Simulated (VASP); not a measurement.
# Hf4H3 (P6mm) in VASP: single point with PBE

Aim: the single point of Hf4H3 with PBE.

Program: VASP 6.6.1. These are calculated values, not measurements. Logs are shortened: lines on timing, memory, paths and dates and some standing lists are left out, and cuts for length are marked.

## 1. The cell of the first run

It takes space group P6mm (No. 183, hexagonal). The conventional cell has a = 4.997 Å, b = 4.997 Å, c = 5.973 Å, α = 90.00°, β = 90.00°, γ = 120.00°. Within 3.3 Å of Hf (site symmetry 6mm) lie 6 H at 2.50 Å and 8 Hf at 2.71 to 3.27 Å. Within 3.6 Å of Hf (site symmetry 6mm) lie 8 Hf at 2.71 to 3.27 Å. Hf (site symmetry 3m) has 3 H at 2.05 Å within 2.7 Å. H (site symmetry 2mm) has 4 Hf at 2.05 to 2.50 Å and 4 H at 2.50 Å within 2.7 Å.

The cell was generated, and may not be a known phase.

## 2. Single point, PBE

Contents of INCAR:

```
SYSTEM = Hf4H3
ALGO     = Normal         ! electronic algorithm
EDIFF    = 1E-6           ! SCF threshold, eV
ENCUT    = 500            ! plane-wave cutoff, eV
GGA      = PE             ! functional
GGA_COMPAT= .False.      
ISIF     = 2              ! what is computed and relaxed
ISMEAR   = 0              ! smearing method
LASPH    = .True.         ! aspherical terms in the spheres
LCHARG   = .True.         ! write CHGCAR
LELF     = .True.         ! ELF
LREAL    = .False.        ! projectors in reciprocal space
LVHAR    = .True.       
LWAVE    = .False.        ! write WAVECAR
NBANDS   = 30             ! bands
NELM     = 120            ! most SCF steps
PREC     = Accurate       ! precision mode
SIGMA    = 0.2            ! smearing width, eV
```

Contents of KPOINTS:

```
k-points
0
Gamma
  4 4 3
  0 0 0
```

Contents of POSCAR:

```
Hf4H3
1.0
    4.9967809065      0.0000000000      0.0000000000
   -2.4983904532      4.3273392022      0.0000000000
    0.0000000000      0.0000000000      5.9725828403
Hf H
4 3
Direct
    0.0000000000      0.0000000000      0.0636427411
    0.0000000000      0.0000000000      0.6103125495
    0.3333333333      0.6666666667      0.8350412698
    0.6666666667      0.3333333333      0.8350412698
    0.5000000000      0.0000000000      0.0798019099
    0.0000000000      0.5000000000      0.0798019099
    0.5000000000      0.5000000000      0.0798019099
```

Potentials or basis: VASP PAW PBE potentials, release 64 (Hf_pv, H).

Command:

```bash
$ cat potpaw_PBE.64/Hf_pv/POTCAR potpaw_PBE.64/H/POTCAR > POTCAR
$ mpirun -np 1 vasp_std > vasp.out
```

OUTCAR:

```text
SYSTEM = Hf4H3
   EDIFF = 1E-6
   ENCUT = 500
   GGA = PE
   ISIF = 2
   ISMEAR = 0
   LASPH = .True.
   LREAL = .False.
   NELM = 120
   PREC = Accurate

 ion  position               nearest neighbor table
   1  0.000  0.000  0.064-   2 2.71   3 3.19   4 3.19   3 3.19   4 3.19   4 3.19   3 3.19   2 3.27

   2  0.000  0.000  0.610-   1 2.71   3 3.18   4 3.18   3 3.18   4 3.18   4 3.18   3 3.18   1 3.27

   3  0.333  0.667  0.835-   5 2.05   6 2.05   7 2.05   4 2.88   4 2.88   4 2.88   2 3.18   2 3.18
                             2 3.18   1 3.19   1 3.19   1 3.19
   4  0.667  0.333  0.835-   5 2.05   6 2.05   7 2.05   3 2.88   3 2.88   3 2.88   2 3.18   2 3.18
                             2 3.18   1 3.19   1 3.19   1 3.19
   5  0.500  0.000  0.080-   3 2.05   4 2.05
   6  0.000  0.500  0.080-   3 2.05   4 2.05
   7  0.500  0.500  0.080-   3 2.05   4 2.05

  LATTYP: Found a hexagonal cell.
 ALAT       =     4.9967809065
 C/A-ratio  =     1.1952861156

  Lattice vectors:

 A1 = (   4.9967809065,   0.0000000000,   0.0000000000)
 A2 = (  -2.4983904532,   4.3273392022,   0.0000000000)
 A3 = (   0.0000000000,   0.0000000000,   5.9725828403)

Analysis of symmetry for initial positions (statically):
=====================================================================
 Subroutine PRICEL returns:
 Original cell was already a primitive cell.

 Routine SETGRP: Setting up the symmetry group for a
 hexagonal supercell.

 Subroutine GETGRP returns: Found 12 space group operations
 (whereof 12 operations were pure point group operations)
 out of a pool of 24 trial point group operations.

The static configuration has the point symmetry C_6v.

Analysis of symmetry for dynamics (positions and initial velocities):
=====================================================================
 Subroutine PRICEL returns:
 Original cell was already a primitive cell.

 Routine SETGRP: Setting up the symmetry group for a
 hexagonal supercell.

 Subroutine GETGRP returns: Found 12 space group operations
 (whereof 12 operations were pure point group operations)
 out of a pool of 24 trial point group operations.

The dynamic configuration has the point symmetry C_6v.

 Subroutine INISYM returns: Found 12 space group operations
 (whereof 12 operations are pure point group operations),
 and found     1 'primitive' translations

----------------------------------------------------------------------------------------

                                     Primitive cell
[... 88 lines left out ...]
   IBRION =     -1    ionic relax: 0-MD 1-quasi-New 2-CG
   NFREE  =      0    steps in history (QN), initial steepest desc. (CG)
   ISIF   =      2    stress and relaxation
   ISYM   =      2    0-nonsym 1-usesym 2-fastsym
   POTIM  = 0.5000    time-step for ionic-motion
   TEBEG  =    0.0;   TEEND  =   0.0 temperature during run
   PSTRESS=    0.0 pullay stress
   NELECT =      43.0000    total number of electrons
   NUPDOWN=      -1.0000    fix difference up-down
   EMIN   =  10.00;   EMAX   =-10.00  energy-range for DOS
   EFERMI =   0.00;   METHOD = LEGACY
   ISMEAR =     0;   SIGMA  =   0.20  broadening in eV -4-tet -1-fermi 0-gaus
   EFERMI_NEDOS =   21; number of points for ismear=-14 and -15
   IALGO  =     38    algorithm
   IMIX   =      4    mixing-type and parameters
     AMIX     =   0.40;   BMIX     =  1.00
     AMIX_MAG =   1.60;   BMIX_MAG =  1.00
  volume/ion in A,a.u.               =      18.45       124.50
  Fermi-wavevector in a.u.,A,eV,Ry     =   1.134679  2.144233 17.517465  1.287497
  Thomas-Fermi vector in A             =   2.271384
   LORBIT       =      0    0 simple, 1 ext, 2 COOP (PROOUT), +10 PAW based schemes
   GGA     = PE    functional components
   LHFCALC =     F    Hartree Fock is set to
   AEXX    =    0.0000 exact exchange contribution
   IVDW    =     0    specifies the selected vdW correction
   LEPSILON=     F    determine dielectric tensor
   LRPA    =     F    only Hartree local field effects (RPA)
 non-spin polarized calculation
 Gauss-broadening in eV      SIGMA  =   0.20
  energy-cutoff  :      500.00
  volume of cell :      129.14
 maximum number of plane-waves:      3303
   NGX = 19   NGY = 19   NGZ = 21

 number of electron      42.9999998 magnetization

 Free energy of the ion-electron system (eV)
  ---------------------------------------------------
  ext. energy  EPLUGINS =         0.00000000
  ---------------------------------------------------
  free energy    TOTEN  =       -48.04525180 eV

  energy without entropy =      -47.92091891  energy(sigma->0) =      -47.98308536

 E-fermi :   2.8229     XC(G=0):  -9.5921

 val. band max:        2.8102617392   @ k =   0.2500   0.2500   0.3333
 cond. band min:       2.8269584892   @ k =   0.5000   0.0000   0.3333
 fundamental gap:      0.0166967500
 Fermi energy:         2.8229005212

 k-point     1 :       0.0000    0.0000    0.0000
  band No.  band energies     occupation
      1     -28.5360      2.00000
      2     -28.5064      2.00000
      3     -28.5064      2.00000
      4     -28.0083      2.00000
      5     -28.0083      2.00000
      6     -27.9754      2.00000
[... 253 lines left out ...]
     29       4.9254      0.00000
     30       5.8119      0.00000

------------------------ aborting loop because EDIFF is reached ----------------------------------------

  FORCE on cell =-STRESS in cart. coord.  units (eV):
  Direction    XX          YY          ZZ          XY          YZ          ZX
  --------------------------------------------------------------------------------------
  -------------------------------------------------------------------------------------
  Total       -0.2859401     -0.2859401     -0.3471667     -0.0000000     -0.0000000     -0.0000000
  in kB       -3.5474172     -3.5474172     -4.3070040     -0.0000000     -0.0000000     -0.0000000
  external PRESSURE =      -3.8006128 kB  Pullay stress =       0.0000000 kB

 VOLUME and BASIS-vectors are now :
 -----------------------------------------------------------------------------
  energy-cutoff  :      500.00
  volume of cell :      129.14
      direct lattice vectors                 reciprocal lattice vectors
     4.996780906  0.000000000  0.000000000     0.200128847  0.115544444  0.000000000
    -2.498390453  4.327339202  0.000000000     0.000000000  0.231088887  0.000000000
     0.000000000  0.000000000  5.972582840     0.000000000  0.000000000  0.167431751

 POSITION                                       TOTAL-FORCE (eV/Angst)
 -----------------------------------------------------------------------------------
      0.00000      0.00000      0.38011         0.000000     -0.000000     -0.108703
      0.00000      0.00000      3.64514        -0.000000      0.000000      0.121776
     -0.00000      2.88489      4.98735         0.000000     -0.000000      0.034588
      2.49839      1.44245      4.98735        -0.000000      0.000000      0.034588
      2.49839      0.00000      0.47662         0.000000      0.000000     -0.027416
     -1.24920      2.16367      0.47662        -0.000000      0.000000     -0.027416
      1.24920      2.16367      0.47662        -0.000000      0.000000     -0.027416
 -----------------------------------------------------------------------------------
    total drift:                               -0.000000     -0.000000      0.000217

  FREE ENERGIE OF THE ION-ELECTRON SYSTEM (eV)
  ---------------------------------------------------
  free  energy   TOTEN  =       -48.0452518046 eV

  energy  without entropy=      -47.9209189124  energy(sigma->0) =      -47.98308536
```

stdout:

```text
POSCAR found type information on POSCAR HfH
 POSCAR found :  2 types and       7 ions
 scaLAPACK will be used
 LDA part: xc-table for (Slater+PW92), standard interpolation
 POSCAR, INCAR and KPOINTS ok, starting setup
 FFT: planning ... GRIDC
 FFT: planning ... GRID_SOFT
 FFT: planning ... GRID
 WAVECAR not read
 entering main loop
```

Run time: 44 s. Hardware: 1 thread of Intel Xeon 8481C, shared host; peak memory 0.24 GiB.

What came out:

| Property | Result |
| --- | --- |
| Free energy | -48.0453 eV |
| Pressure | -0.4 GPa |
| Largest force | 0.122 eV/Å |
| Band gap on the k mesh | zero (an odd number of electrons rules out a gap without spin polarisation) |

Forces on the atoms (eV/Å):
```
Hf   0.000  0.000 -0.109
Hf   0.000  0.000  0.122
Hf   0.000  0.000  0.035
Hf   0.000  0.000  0.035
H    0.000  0.000 -0.027
H    0.000  0.000 -0.027
H    0.000  0.000 -0.027
```

Stress tensor (GPa, compression positive):
```
-0.35  0.00  0.00
 0.00 -0.35  0.00
 0.00  0.00 -0.43
```

Caveat: the k points lie up to 0.36 Å⁻¹ apart, too coarse for converged energies and pressures of a metal; spin-orbit coupling is left out, which moves the levels of the heavy elements; an odd number of electrons without spin polarisation forces a metal; a magnetic or distorted state may lie lower.
